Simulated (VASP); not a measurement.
# Be2Si in VASP: notebook, part 2 of 2

VASP 6.6.1. Earlier steps stand in the parts before.

### Step 3. Single point, PBE+D3(BJ)

INCAR reads:

```
SYSTEM = Be2Si
PREC = Accurate
ENCUT = 520
EDIFF = 1E-6
ISMEAR = 0
SIGMA = 0.1
LREAL = .FALSE.
LASPH = .TRUE.
NELM = 80
ALGO = Normal
ISIF = 2
LWAVE = .FALSE.
LCHARG = .TRUE.
LDIPOL = .TRUE.
IDIPOL = 3
DIPOL = 0.5 0.5 0.500
GGA = PE
IVDW = 12
LELF = .TRUE.
LVHAR = .TRUE.
LVACPOTAV = .TRUE.
NBANDS = 17
```

KPOINTS reads:

```
regular mesh
0
G
  6 6 1
  0 0 0
```

POSCAR reads:

```
Be2Si
1.0
    3.7736951000      0.0000000000      0.0000000000
   -1.8868475500      3.2681160000      0.0000000000
    0.0000000000      0.0000000000     19.0000000000
Be Si
4 2
Direct
    0.0000000000      0.0000000000      0.4147368400
    0.3333333300      0.6666666700      0.3775805200
    0.3333333300      0.6666666700      0.5852631600
    0.6666666700      0.3333333300      0.6224194800
    0.6666666700      0.3333333300      0.4024024800
    0.0000000000      0.0000000000      0.5975975200
```

Potentials or basis: VASP PAW PBE potentials, release 64 (Be, Si).

Command:

```
$ cat potpaw_PBE.64/Be/POTCAR potpaw_PBE.64/Si/POTCAR > POTCAR
$ mpirun -np 1 vasp_std > vasp.out
```

OUTCAR:

```text
SYSTEM = Be2Si
   PREC = Accurate
   ENCUT = 520
   EDIFF = 1E-6
   ISMEAR = 0
   LREAL = .FALSE.
   LASPH = .TRUE.
   NELM = 80
   ISIF = 2
   GGA = PE
   IVDW = 12
 IVDW          = 12

 ion  position               nearest neighbor table
   1  0.000  0.000  0.415-   5 2.19   5 2.19   5 2.19   2 2.29   2 2.29   2 2.29
   2  0.333  0.667  0.378-   5 2.23   5 2.23   5 2.23   1 2.29   1 2.29   1 2.29
   3  0.333  0.667  0.585-   6 2.19   6 2.19   6 2.19   4 2.29   4 2.29   4 2.29
   4  0.667  0.333  0.622-   6 2.23   6 2.23   6 2.23   3 2.29   3 2.29   3 2.29
   5  0.667  0.333  0.402-   1 2.19   1 2.19   1 2.19   2 2.23   2 2.23   2 2.23
   6  0.000  0.000  0.598-   3 2.19   3 2.19   3 2.19   4 2.23   4 2.23   4 2.23

  LATTYP: Found a hexagonal cell.
 ALAT       =     3.7736951000
 C/A-ratio  =     5.0348529747

  Lattice vectors:

 A1 = (   3.7736951000,   0.0000000000,   0.0000000000)
 A2 = (  -1.8868475500,   3.2681160000,   0.0000000000)
 A3 = (   0.0000000000,   0.0000000000,  19.0000000000)

Analysis of symmetry for initial positions (statically):
=====================================================================
 Subroutine PRICEL returns:
 Original cell was already a primitive cell.

 Routine SETGRP: Setting up the symmetry group for a
 hexagonal supercell.

 Subroutine GETGRP returns: Found  6 space group operations
 (whereof  6 operations were pure point group operations)
 out of a pool of 24 trial point group operations.

The static configuration has the point symmetry C_3v.

Analysis of symmetry for dynamics (positions and initial velocities):
=====================================================================
 Subroutine PRICEL returns:
 Original cell was already a primitive cell.

 Routine SETGRP: Setting up the symmetry group for a
 hexagonal supercell.

 Subroutine GETGRP returns: Found  6 space group operations
 (whereof  6 operations were pure point group operations)
 out of a pool of 24 trial point group operations.

The dynamic configuration has the point symmetry C_3v.

 Subroutine INISYM returns: Found  6 space group operations
 (whereof  6 operations are pure point group operations),
 and found     1 'primitive' translations

----------------------------------------------------------------------------------------

                                     Primitive cell

  volume of cell :     234.3246

  direct lattice vectors                    reciprocal lattice vectors
     3.773695100  0.000000000  0.000000000     0.264992262  0.152993345  0.000000000
    -1.886847550  3.268116000  0.000000000     0.000000000  0.305986691  0.000000000
     0.000000000  0.000000000 19.000000000     0.000000000  0.000000000  0.052631579

  length of vectors
     3.773695100  3.773695254 19.000000000     0.305986703  0.305986691  0.052631579

  position of ions in fractional coordinates (direct lattice)
     0.000000000  0.000000000  0.414736840
     0.333333330  0.666666670  0.377580520
     0.333333330  0.666666670  0.585263160
     0.666666670  0.333333330  0.622419480
     0.666666670  0.333333330  0.402402480
     0.000000000  0.000000000  0.597597520

  ion indices of the primitive-cell ions
   primitive index   ion index
                 1           1
                 2           2
                 3           3
                 4           4
                 5           5
[... 37 lines left out ...]
   k-points           NKPTS =      7   k-points in BZ     NKDIM =      7   number of bands    NBANDS=     17
   number of dos      NEDOS =    301   number of ions     NIONS =      6
   total plane-waves  NPLWV = 112896
   dimension x,y,z NGX =    28 NGY =   28 NGZ =  144
   dimension x,y,z NGXF=    56 NGYF=   56 NGZF=  288
   ions per type =               4   2
   NGX,Y,Z   is equivalent  to a cutoff of  12.34, 12.34, 12.60 a.u.
   NGXF,Y,Z  is equivalent  to a cutoff of  24.67, 24.67, 25.20 a.u.
 SYSTEM =  Be2Si
   PREC   = accura    normal or accurate (medium, high low for compatibility)
   ISTART =      0    job   : 0-new  1-cont  2-samecut
   ICHARG =      2    charge: 1-file 2-atom 10-const
   ISPIN  =      1    spin polarized calculation?
   LNONCOLLINEAR =      F non collinear calculations
   LSORBIT =      F    spin-orbit coupling
   LASPH  =      T    aspherical Exc in radial PAW
   ENCUT  =  520.0 eV  38.22 Ry    6.18 a.u.   7.02  7.02 35.33*2*pi/ulx,y,z
   NELM   =     80;   NELMIN=  2; NELMDL= -5     # of ELM steps
   EDIFF  = 0.1E-05   stopping-criterion for ELM
   LREAL  =      F    real-space projection
   EDIFFG = 0.1E-04   stopping-criterion for IOM
   NSW    =      0    number of steps for IOM
   IBRION =     -1    ionic relax: 0-MD 1-quasi-New 2-CG
   NFREE  =      0    steps in history (QN), initial steepest desc. (CG)
   ISIF   =      2    stress and relaxation
   ISYM   =      2    0-nonsym 1-usesym 2-fastsym
   POTIM  = 0.5000    time-step for ionic-motion
   TEBEG  =    0.0;   TEEND  =   0.0 temperature during run
   PSTRESS=    0.0 pullay stress
   NELECT =      16.0000    total number of electrons
   NUPDOWN=      -1.0000    fix difference up-down
   EMIN   =  10.00;   EMAX   =-10.00  energy-range for DOS
   EFERMI =   0.00;   METHOD = LEGACY
   ISMEAR =     0;   SIGMA  =   0.10  broadening in eV -4-tet -1-fermi 0-gaus
   EFERMI_NEDOS =   21; number of points for ismear=-14 and -15
   IALGO  =     38    algorithm
   IMIX   =      4    mixing-type and parameters
     AMIX     =   0.40;   BMIX     =  1.00
     AMIX_MAG =   1.60;   BMIX_MAG =  1.00
  volume/ion in A,a.u.               =      39.05       263.55
  Fermi-wavevector in a.u.,A,eV,Ry     =   0.669127  1.264468  6.091758  0.447732
  Thomas-Fermi vector in A             =   1.744248
   LORBIT       =      0    0 simple, 1 ext, 2 COOP (PROOUT), +10 PAW based schemes
   GGA     = PE    functional components
   LHFCALC =     F    Hartree Fock is set to
   AEXX    =    0.0000 exact exchange contribution
   IVDW    =    12    specifies the selected vdW correction
   LEPSILON=     F    determine dielectric tensor
   LRPA    =     F    only Hartree local field effects (RPA)
 non-spin polarized calculation
 Gauss-broadening in eV      SIGMA  =   0.10
  energy-cutoff  :      520.00
  volume of cell :      234.32
 maximum number of plane-waves:      6331
 NGX is ok and might be reduce to    28

 number of electron      16.0000000 magnetization

 dipolmoment           0.000000      0.000000     -0.022151 electrons x Angstroem

 Free energy of the ion-electron system (eV)
  ---------------------------------------------------
  ext. energy  EPLUGINS =         0.00000000
  ---------------------------------------------------
  free energy    TOTEN  =       -22.49928098 eV

  energy without entropy =      -22.49550914  energy(sigma->0) =      -22.49739506

 E-fermi :  -0.9501     XC(G=0):  -4.1521

 val. band max:       -1.0213911332   @ k =   0.3333   0.3333   0.0000
 cond. band min:      -0.8788053537   @ k =   0.0000   0.0000   0.0000
 fundamental gap:      0.1425857795
 Fermi energy:        -0.9500960424

 k-point     1 :       0.0000    0.0000    0.0000
  band No.  band energies     occupation
      1     -11.6074      2.00000
      2     -11.2074      2.00000
      3      -5.0480      2.00000
      4      -3.4251      2.00000
      5      -1.5319      2.00000
      6      -1.5319      2.00000
[... 117 lines left out ...]
      4      -6.7966      2.00000
      5      -6.5068      2.00000
      6      -6.4977      2.00000
[... 9 lines left out ...]
     16       4.9874      0.00000
     17       5.1794      0.00000

------------------------ aborting loop because EDIFF is reached ----------------------------------------

 Edisp (eV)   -1.07145

 E8    (eV) :    -0.4156

  FORCE on cell =-STRESS in cart. coord.  units (eV):
  Direction    XX          YY          ZZ          XY          YZ          ZX
  --------------------------------------------------------------------------------------
  -------------------------------------------------------------------------------------
  Total      -2.40465    -2.40465    -1.53723     0.00000     0.00000     0.00000
  in kB     -16.44165   -16.44165   -10.51068     0.00000     0.00000     0.00000
  external pressure =      -14.46 kB  Pullay stress =        0.00 kB

 VOLUME and BASIS-vectors are now :
 -----------------------------------------------------------------------------
  energy-cutoff  :      520.00
  volume of cell :      234.32
      direct lattice vectors                 reciprocal lattice vectors
     3.773695100  0.000000000  0.000000000     0.264992262  0.152993345  0.000000000
    -1.886847550  3.268116000  0.000000000     0.000000000  0.305986691  0.000000000
     0.000000000  0.000000000 19.000000000     0.000000000  0.000000000  0.052631579

 POSITION                                       TOTAL-FORCE (eV/Angst)
 -----------------------------------------------------------------------------------
      0.00000      0.00000      7.88000        -0.000000     -0.000000     -0.082858
     -0.00000      2.17874      7.17403         0.000000     -0.000000      0.443643
     -0.00000      2.17874     11.12000        -0.000000      0.000000      0.319798
      1.88685      1.08937     11.82597         0.000000      0.000000     -0.457791
      1.88685      1.08937      7.64565         0.000000     -0.000000     -0.090492
      0.00000      0.00000     11.35435         0.000000      0.000000     -0.132299
 -----------------------------------------------------------------------------------
    total drift:                               -0.000001      0.000000      0.000009

  FREE ENERGIE OF THE ION-ELECTRON SYSTEM (eV)
  ---------------------------------------------------
  free  energy   TOTEN  =       -23.5707326476 eV

  energy  without entropy=      -23.5669608111  energy(sigma->0) =      -23.56884673

 vacuum level on the upper side and lower side of the slab         3.264         3.589
```

It took 25 s on 1 thread of Intel Xeon 6975P-C (Granite Rapids), shared host; peak memory 0.32 GiB.

What came out:

```
Free energy                : -23.5707 eV
Largest force              : 0.458 eV/Å
Band gap on the k mesh     : 0.14 eV (least direct gap 0.41 eV)
Dispersion energy per atom : -0.179 eV
```

Forces on the atoms (eV/Å):
```
Be   0.000  0.000 -0.083
Be   0.000  0.000  0.444
Be   0.000  0.000  0.320
Be   0.000  0.000 -0.458
Si   0.000  0.000 -0.090
Si   0.000  0.000 -0.132
```

Levels at points of the mesh, in eV from the valence-band top:
| k point | band 4 | band 5 | band 6 | band 7 | band 8 | band 9 | band 10 | band 11 | band 12 | band 13 |
| --- | --- | --- | --- | --- | --- | --- | --- | --- | --- | --- |
| (0.00, 0.00, 0.00) | -2.40 | -0.51 | -0.51 | -0.26 | -0.26 | 0.14 | 0.14 | 0.38 | 0.38 | 2.20 |
| (0.50, 0.00, 0.00) | -6.24 | -3.41 | -3.13 | -1.24 | -0.63 | 0.54 | 1.00 | 1.22 | 1.56 | 4.64 |

### Step 4. Single point, PBE+D3(BJ)

This run uses another cell than the first one.

INCAR reads:

```
SYSTEM = Be2Si
ALGO = Normal
DIPOL = 0.5 0.5 0.287
EDIFF = 1E-6
ENCUT = 520
GGA = PE
IDIPOL = 3
ISIF = 2
ISMEAR = 0
IVDW = 12
LASPH = .True.
LCHARG = .False.
LDIPOL = .True.
LREAL = .False.
LWAVE = .False.
NBANDS = 17
NELM = 80
PREC = Accurate
SIGMA = 0.1
```

KPOINTS reads:

```
k-points
0
Gamma
  6 6 1
  0 0 0
```

POSCAR reads:

```
Be2Si
1.0
    3.7021397739      0.0000000000      0.0000000000
   -1.8510698869      3.2061470926      0.0000000000
    0.0000000000      0.0000000000     33.1038804800
Be Si
4 2
Direct
    0.0000000000      0.0000000000      0.2538521230
    0.3333333333      0.6666666667      0.2376196545
    0.3333333333      0.6666666667      0.3405308188
    0.6666666667      0.3333333333      0.3393771170
    0.6666666667      0.3333333333      0.2262739732
    0.0000000000      0.0000000000      0.3241988327
```

Command:

```
$ cat potpaw_PBE.64/Be/POTCAR potpaw_PBE.64/Si/POTCAR > POTCAR
$ mpirun -np 1 vasp_std > vasp.out
```

Wall time 44 s (1 thread of Intel Xeon 6975P-C (Granite Rapids), shared host); peak memory 0.45 GiB.

Results (log left out):

```
Free energy                : -24.3525 eV
Largest force              : 0.004 eV/Å
Band gap on the k mesh     : 0.39 eV (least direct gap 0.52 eV)
Dispersion energy per atom : -0.211 eV
```

Forces on the atoms (eV/Å):
```
Be   0.000  0.000  0.000
Be   0.000  0.000 -0.004
Be   0.000  0.000  0.002
Be   0.000  0.000  0.003
Si   0.000  0.000 -0.002
Si   0.000  0.000  0.000
```

Levels at points of the mesh, in eV from the valence-band top:
```tsv
k point	band 5	band 6	band 7	band 8	band 9	band 10	band 11	band 12
(0.00, 0.00, 0.00)	-0.36	-0.36	0.00	0.00	0.52	0.52	1.31	1.31
(0.50, 0.00, 0.00)	-3.55	-2.44	-2.24	-1.01	0.91	1.19	2.24	2.58
```
